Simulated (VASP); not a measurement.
# BiP (zincblende type) (F-43m) in VASP: a series of runs

Runs on BiP (zincblende type). Level: PBEsol. Tasks: single point.

Program: VASP 6.6.1. These are calculated values, not measurements. Logs are shortened: lines on timing, memory, paths and dates and some standing lists are left out, and cuts for length are marked.

## (1) The cell of the first run

It takes space group F-43m (No. 216, cubic). The conventional cell has a = 6.229 Å, b = 6.229 Å, c = 6.229 Å, α = 90.00°, β = 90.00°, γ = 90.00°. Bi (site symmetry -43m) has 4 P at 2.70 Å within 3.6 Å. Within 3.6 Å of P (site symmetry -43m) lie 4 Bi at 2.70 Å.

## (2) Single point, PBEsol (30.21 Å³/atom)

Input file POSCAR:

```
BiP
1.0
    0.0000000000      3.1143729355      3.1143729355
    3.1143729355      0.0000000000      3.1143729355
    3.1143729355      3.1143729355      0.0000000000
Bi P
1 1
Direct
    0.0000000000      0.0000000000      0.0000000000
    0.2500000000      0.2500000000      0.2500000000
```

Input file INCAR.step1:

```
PREC = Accurate
ENCUT = 400
EDIFF = 1E-6
ISMEAR = -1
SIGMA = 0.05
LREAL = False
LASPH = True
NELM = 120
ALGO = Normal
ISIF = 2
LWAVE = False
LCHARG = True
GGA = PS
NBANDS = 17
GGA_COMPAT = False
NEDOS = 2001
LORBIT = 11
```

Input file KPOINTS.step1:

```
Automatic mesh
0
Gamma
  11 11 11
```

Input file INCAR.step2:

```
PREC = Accurate
ENCUT = 400
EDIFF = 1E-6
ISMEAR = -5
SIGMA = 0.05
LREAL = False
LASPH = True
NELM = 120
ALGO = Normal
ISIF = 2
LWAVE = False
LCHARG = False
GGA = PS
LORBIT = 10
NEDOS = 2001
ICHARG = 11
GGA_COMPAT = False
```

Input file KPOINTS.step2:

```
Automatic mesh
0
Gamma
  17 17 17
```

Potentials or basis: VASP PAW PBE potentials, release 64 (Bi_d, P).

Started as:

```sh
> cat potpaw_PBE.64/Bi_d/POTCAR potpaw_PBE.64/P/POTCAR > POTCAR
> cp INCAR.step1 INCAR
> cp KPOINTS.step1 KPOINTS
> mpirun -np 1 vasp_std > vasp.out
> cp INCAR.step2 INCAR
> cp KPOINTS.step2 KPOINTS
> mpirun -np 1 vasp_std > vasp.out
```

OUTCAR:

```text
PREC = Accurate
   ENCUT = 400
   EDIFF = 1E-6
   ISMEAR = -5
   LREAL = False
   LASPH = True
   NELM = 120
   ISIF = 2
   GGA = PS
   LORBIT = 10
   ICHARG = 11

 ion  position               nearest neighbor table
   1  0.000  0.000  0.000-   2 2.70   2 2.70   2 2.70   2 2.70
   2  0.250  0.250  0.250-   1 2.70   1 2.70   1 2.70   1 2.70

  LATTYP: Found a face centered cubic cell.
 ALAT       =     6.2287458710

  Lattice vectors:

 A1 = (   0.0000000000,   3.1143729355,   3.1143729355)
 A2 = (   3.1143729355,   0.0000000000,   3.1143729355)
 A3 = (   3.1143729355,   3.1143729355,   0.0000000000)

Analysis of symmetry for initial positions (statically):
=====================================================================
 Subroutine PRICEL returns:
 Original cell was already a primitive cell.

 Routine SETGRP: Setting up the symmetry group for a
 face centered cubic supercell.

 Subroutine GETGRP returns: Found 24 space group operations
 (whereof 24 operations were pure point group operations)
 out of a pool of 48 trial point group operations.

The static configuration has the point symmetry T_d .

Analysis of symmetry for dynamics (positions and initial velocities):
=====================================================================
 Subroutine PRICEL returns:
 Original cell was already a primitive cell.

 Routine SETGRP: Setting up the symmetry group for a
 face centered cubic supercell.

 Subroutine GETGRP returns: Found 24 space group operations
 (whereof 24 operations were pure point group operations)
 out of a pool of 48 trial point group operations.

The dynamic configuration has the point symmetry T_d .

 Subroutine INISYM returns: Found 24 space group operations
 (whereof 24 operations are pure point group operations),
 and found     1 'primitive' translations

----------------------------------------------------------------------------------------

                                     Primitive cell

  volume of cell :      60.4146

  direct lattice vectors                    reciprocal lattice vectors
     0.000000000  3.114372936  3.114372936    -0.160545962  0.160545962  0.160545962
     3.114372936  0.000000000  3.114372936     0.160545962 -0.160545962  0.160545962
     3.114372936  3.114372936  0.000000000     0.160545962  0.160545962 -0.160545962

  length of vectors
     4.404388444  4.404388444  4.404388444     0.278073764  0.278073764  0.278073764

  position of ions in fractional coordinates (direct lattice)
     0.000000000  0.000000000  0.000000000
     0.250000000  0.250000000  0.250000000

[... 98 lines left out ...]
     AMIX_MAG =   1.60;   BMIX_MAG =  1.00
  volume/ion in A,a.u.               =      30.21       203.85
  Fermi-wavevector in a.u.,A,eV,Ry     =   1.132498  2.140111 17.450184  1.282552
  Thomas-Fermi vector in A             =   2.269199
   LORBIT       =     10    0 simple, 1 ext, 2 COOP (PROOUT), +10 PAW based schemes
   GGA     = PS    functional components
   LHFCALC =     F    Hartree Fock is set to
   AEXX    =    0.0000 exact exchange contribution
   IVDW    =     0    specifies the selected vdW correction
   LEPSILON=     F    determine dielectric tensor
   LRPA    =     F    only Hartree local field effects (RPA)
 non-spin polarized calculation
 Fermi weights with tetrahedron method with Bloechl corrections
  energy-cutoff  :      400.00
  volume of cell :       60.41
 maximum number of plane-waves:      1117
 NGX is ok and might be reduce to    30

 number of electron      20.0000003 magnetization

 Free energy of the ion-electron system (eV)
  ---------------------------------------------------
  ext. energy  EPLUGINS =         0.00000000
  ---------------------------------------------------
  free energy    TOTEN  =        -9.16332318 eV

  energy without entropy =       -9.16332318  energy(sigma->0) =       -9.16332318

 E-fermi :   5.3235     XC(G=0):  -9.1907

 val. band max:        5.3495694239   @ k =  -0.4118   0.3529   0.1765
 cond. band min:       5.2960676998   @ k =  -0.4118   0.4706   0.0588
 fundamental gap:     -0.0535017242
 Fermi energy:         5.3234562780

 k-point     1 :       0.0000    0.0000    0.0000
  band No.  band energies     occupation
      1     -17.7356      2.00000
      2     -17.7356      2.00000
      3     -17.7356      2.00000
      4     -17.6921      2.00000
      5     -17.6921      2.00000
      6      -8.4364      2.00000
      7      -0.2343      2.00000
      8       3.3815      2.00000
      9       3.3815      2.00000
     10       3.3815      2.00000
     11       6.1671      0.00000
     12       6.1671      0.00000
     13       6.1671      0.00000
     14       9.4925      0.00000
[... 377 lines left out ...]
      1     -17.7367      2.00000
      2     -17.7338      2.00000
      3     -17.7327      2.00000
      4     -17.6924      2.00000
      5     -17.6915      2.00000
      6      -8.2389      2.00000
      7      -1.0569      2.00000
      8       2.8203      2.00000
      9       3.2186      2.00000
     10       3.5715      2.00000
     11       6.3179      0.00000
     12       6.4132      0.00000
     13       6.8850      0.00000
     14      10.5259      0.00000

 [... further k-points ...]

------------------------ aborting loop because EDIFF is reached ----------------------------------------

  FORCE on cell =-STRESS in cart. coord.  units (eV):
  Direction    XX          YY          ZZ          XY          YZ          ZX
  --------------------------------------------------------------------------------------
  -------------------------------------------------------------------------------------
  Total        1.8095769      1.8095769      1.8095769      0.0000000      0.0000000      0.0000000
  in kB       47.9894509     47.9894509     47.9894509      0.0000000      0.0000000      0.0000000
  external PRESSURE =      47.9894509 kB  Pullay stress =       0.0000000 kB

 VOLUME and BASIS-vectors are now :
 -----------------------------------------------------------------------------
  energy-cutoff  :      400.00
  volume of cell :       60.41
      direct lattice vectors                 reciprocal lattice vectors
     0.000000000  3.114372936  3.114372936    -0.160545962  0.160545962  0.160545962
     3.114372936  0.000000000  3.114372936     0.160545962 -0.160545962  0.160545962
     3.114372936  3.114372936  0.000000000     0.160545962  0.160545962 -0.160545962

 POSITION                                       TOTAL-FORCE (eV/Angst)
 -----------------------------------------------------------------------------------
      0.00000      0.00000      0.00000        -0.000000     -0.000000     -0.000000
      1.55719      1.55719      1.55719         0.000000      0.000000      0.000000
 -----------------------------------------------------------------------------------
    total drift:                                0.000000      0.000000      0.000000

  FREE ENERGIE OF THE ION-ELECTRON SYSTEM (eV)
  ---------------------------------------------------
  free  energy   TOTEN  =        -9.1633231850 eV

  energy  without entropy=       -9.1633231850  energy(sigma->0) =       -9.16332318

 total charge

# of ion       s       p       d       tot
------------------------------------------
    1        1.581   1.257   9.952  12.790
    2        1.110   1.362   0.000   2.472
--------------------------------------------------
tot          2.691   2.620   9.952  15.262
```

OUTCAR.step1:

```text
PREC = Accurate
   ENCUT = 400
   EDIFF = 1E-6
   ISMEAR = -1
   LREAL = False
[... 706 lines left out ...]
    total drift:                                0.000000      0.000000      0.000000

  FREE ENERGIE OF THE ION-ELECTRON SYSTEM (eV)
  ---------------------------------------------------
  free  energy   TOTEN  =        -9.1706063940 eV

  energy  without entropy=       -9.1633441912  energy(sigma->0) =       -9.16697529

 total charge

# of ion       s       p       d       tot
------------------------------------------
    1        1.578   1.262   9.952  12.792
    2        1.112   1.354   0.000   2.466
--------------------------------------------------
tot          2.689   2.616   9.952  15.258
```

OSZICAR.step1:

```text
N       E                     dE             d eps       ncg     rms          rms(c)
DAV:   1     0.137863396511E+03    0.13786E+03   -0.86049E+03  1912   0.993E+02
DAV:   2     0.395548241925E+00   -0.13747E+03   -0.13426E+03  2128   0.283E+02
DAV:   3    -0.926431981283E+01   -0.96599E+01   -0.95979E+01  2376   0.833E+01
DAV:   4    -0.949390689011E+01   -0.22959E+00   -0.22948E+00  2423   0.145E+01
DAV:   5    -0.950258540595E+01   -0.86785E-02   -0.86782E-02  2651   0.245E+00    0.377E+00
DAV:   6    -0.917759263747E+01    0.32499E+00   -0.10814E+00  2747   0.521E+00    0.239E+00
DAV:   7    -0.917471146554E+01    0.28812E-02   -0.91690E-02  2188   0.145E+00    0.127E+00
DAV:   8    -0.917087747247E+01    0.38340E-02   -0.10157E-02  2386   0.843E-01    0.157E-01
DAV:   9    -0.917057901102E+01    0.29846E-03   -0.18145E-03  2570   0.289E-01    0.788E-02
DAV:  10    -0.917060236963E+01   -0.23359E-04   -0.25956E-04  2197   0.113E-01    0.319E-02
DAV:  11    -0.917060625657E+01   -0.38869E-05   -0.39643E-05  2545   0.394E-02    0.825E-03
DAV:  12    -0.917060639397E+01   -0.13741E-06   -0.32221E-06  2075   0.125E-02
   1 F= -.91706064E+01 E0= -.91669753E+01  d E =-.726220E-02
```

Run time: 1.8 min. Hardware: 1 thread of Intel Xeon (Emerald Rapids), shared host; peak memory 0.23 GiB.

What came out:

```
Valence electrons inside the program's atomic spheres : Bi 12.79; P 2.47
```

Levels at points of the mesh, in eV from the Fermi level:
```csv
k point,band 8,band 9,band 10,band 11,band 12,band 13
"(0.00, 0.00, 0.00)",-1.94,-1.94,-1.94,0.84,0.84,0.84
```

Caveat: the PAW data sets were made with another functional, which shifts forces and pressure a little; spin-orbit coupling is left out, which moves the levels of the heavy elements.

## (3) Single point, PBEsol (14.78 Å³/atom)

This run uses another cell than the first one, of 14.78 Å³/atom.

Input file POSCAR:

```
BiP
1.0
    0.0000000000      2.4538358782      2.4538358782
    2.4538358782      0.0000000000      2.4538358782
    2.4538358782      2.4538358782      0.0000000000
Bi P
1 1
Direct
    0.0000000000      0.0000000000      0.0000000000
    0.2500000000      0.2500000000      0.2500000000
```

Input file INCAR.step1:

```
SYSTEM = BiP
  PREC = Accurate
  ENCUT = 400
  EDIFF = 1E-6
  ISMEAR = -1
  SIGMA = 0.05
  LREAL = .False.
  LASPH = .True.
  NELM = 120
  ALGO = Normal
  ISIF = 2
  LWAVE = .False.
  LCHARG = .True.
  GGA = PS
  NBANDS = 17
  GGA_COMPAT = .False.
  NEDOS = 2001
  LORBIT = 11
```

Input file KPOINTS.step1:

```
regular mesh
0
Gamma
  11 11 11
  0 0 0
```

Input file INCAR.step2:

```
SYSTEM = BiP
  PREC = Accurate
  ENCUT = 400
  EDIFF = 1E-6
  ISMEAR = -5
  SIGMA = 0.05
  LREAL = .False.
  LASPH = .True.
  NELM = 120
  ALGO = Normal
  ISIF = 2
  LWAVE = .False.
  LCHARG = .False.
  GGA = PS
  LORBIT = 10
  NBANDS = 17
  NEDOS = 1001
  ICHARG = 11
  GGA_COMPAT = .False.
```

Input file KPOINTS.step2:

```
regular mesh
0
Gamma
  17 17 17
  0 0 0
```

Potentials or basis: VASP PAW PBE potentials, release 64 (Bi_d, P).

Started as:

```sh
> cat potpaw_PBE.64/Bi_d/POTCAR potpaw_PBE.64/P/POTCAR > POTCAR
> cp INCAR.step1 INCAR
> cp KPOINTS.step1 KPOINTS
> mpirun -np 1 vasp_std > vasp.out
> cp INCAR.step2 INCAR
> cp KPOINTS.step2 KPOINTS
> mpirun -np 1 vasp_std > vasp.out
```

OUTCAR:

```text
SYSTEM = BiP
   PREC = Accurate
   ENCUT = 400
   EDIFF = 1E-6
   ISMEAR = -5
   LREAL = .False.
   LASPH = .True.
   NELM = 120
   ISIF = 2
   GGA = PS
   LORBIT = 10
   ICHARG = 11

 ion  position               nearest neighbor table
   1  0.000  0.000  0.000-   2 2.13   2 2.13   2 2.13   2 2.13
   2  0.250  0.250  0.250-   1 2.13   1 2.13   1 2.13   1 2.13

  LATTYP: Found a face centered cubic cell.
 ALAT       =     4.9076717564

  Lattice vectors:

 A1 = (   0.0000000000,   2.4538358782,   2.4538358782)
 A2 = (   2.4538358782,   0.0000000000,   2.4538358782)
[... 671 lines left out ...]
  -------------------------------------------------------------------------------------
  Total       32.7996330     32.7996330     32.7996330      0.0000000     -0.0000000      0.0000000
  in kB     1778.3327853   1778.3327853   1778.3327853      0.0000000     -0.0000000      0.0000000
  external PRESSURE =    1778.3327853 kB  Pullay stress =       0.0000000 kB

 VOLUME and BASIS-vectors are now :
 -----------------------------------------------------------------------------
  energy-cutoff  :      400.00
  volume of cell :       29.55
      direct lattice vectors                 reciprocal lattice vectors
     0.000000000  2.453835878  2.453835878    -0.203762609  0.203762609  0.203762609
     2.453835878  0.000000000  2.453835878     0.203762609 -0.203762609  0.203762609
     2.453835878  2.453835878  0.000000000     0.203762609  0.203762609 -0.203762609

 POSITION                                       TOTAL-FORCE (eV/Angst)
 -----------------------------------------------------------------------------------
      0.00000      0.00000      0.00000         0.000000      0.000000      0.000000
      1.22692      1.22692      1.22692        -0.000000     -0.000000     -0.000000
 -----------------------------------------------------------------------------------
    total drift:                               -0.000001     -0.000001     -0.000001

  FREE ENERGIE OF THE ION-ELECTRON SYSTEM (eV)
  ---------------------------------------------------
  free  energy   TOTEN  =         1.0660573768 eV

  energy  without entropy=        1.0660573768  energy(sigma->0) =        1.06605738

 total charge

# of ion       s       p       d       tot
------------------------------------------
    1        1.504   2.208  10.316  14.028
    2        1.148   1.749   0.000   2.897
--------------------------------------------------
tot          2.652   3.957  10.316  16.925
```

OSZICAR.step1:

```text
N       E                     dE             d eps       ncg     rms          rms(c)
DAV:   1     0.149116506797E+03    0.14912E+03   -0.89597E+03  1984   0.124E+03
DAV:   2     0.858058925884E+01   -0.14054E+03   -0.13675E+03  2157   0.329E+02
DAV:   3     0.496765506458E+00   -0.80838E+01   -0.80043E+01  2408   0.817E+01
DAV:   4     0.340263101406E+00   -0.15650E+00   -0.15639E+00  2394   0.114E+01
DAV:   5     0.335386881611E+00   -0.48762E-02   -0.48758E-02  2560   0.189E+00    0.130E+01
DAV:   6     0.916818962520E+00    0.58143E+00   -0.58822E-01  2451   0.909E+00    0.772E+00
DAV:   7     0.105491964694E+01    0.13810E+00   -0.40011E-01  2534   0.551E+00    0.158E+00
DAV:   8     0.106328869728E+01    0.83691E-02   -0.54703E-02  2452   0.233E+00    0.926E-01
DAV:   9     0.106359324683E+01    0.30455E-03   -0.21676E-03  2751   0.403E-01    0.128E-01
DAV:  10     0.106374564528E+01    0.15240E-03   -0.48911E-04  2539   0.274E-01    0.186E-01
DAV:  11     0.106376004377E+01    0.14398E-04   -0.51638E-05  2323   0.670E-02    0.101E-01
DAV:  12     0.106376365416E+01    0.36104E-05   -0.78524E-06  2530   0.414E-02    0.352E-02
DAV:  13     0.106376398580E+01    0.33164E-06   -0.51551E-07  1215   0.933E-03
   1 F= 0.10637640E+01 E0= 0.10681150E+01  d E =-.870204E-02
```

Wall time 71 s (1 thread of AMD EPYC (Zen 3), shared host); peak memory 0.14 GiB.

Results:

```yaml
Valence_electrons_inside_the_program's_atomic_spheres: Bi 14.03; P 2.90
```

Levels at points of the mesh, in eV from the Fermi level:
```
           k point  band 7  band 8  band 9  band 10  band 11  band 12  band 13  band 14
(0.00, 0.00, 0.00)   -2.86   -2.86   -2.86    -0.91    -0.34    -0.34    -0.34     5.44
```

Caveat: the PAW data sets were made with another functional, which shifts forces and pressure a little; spin-orbit coupling is left out, which moves the levels of the heavy elements.
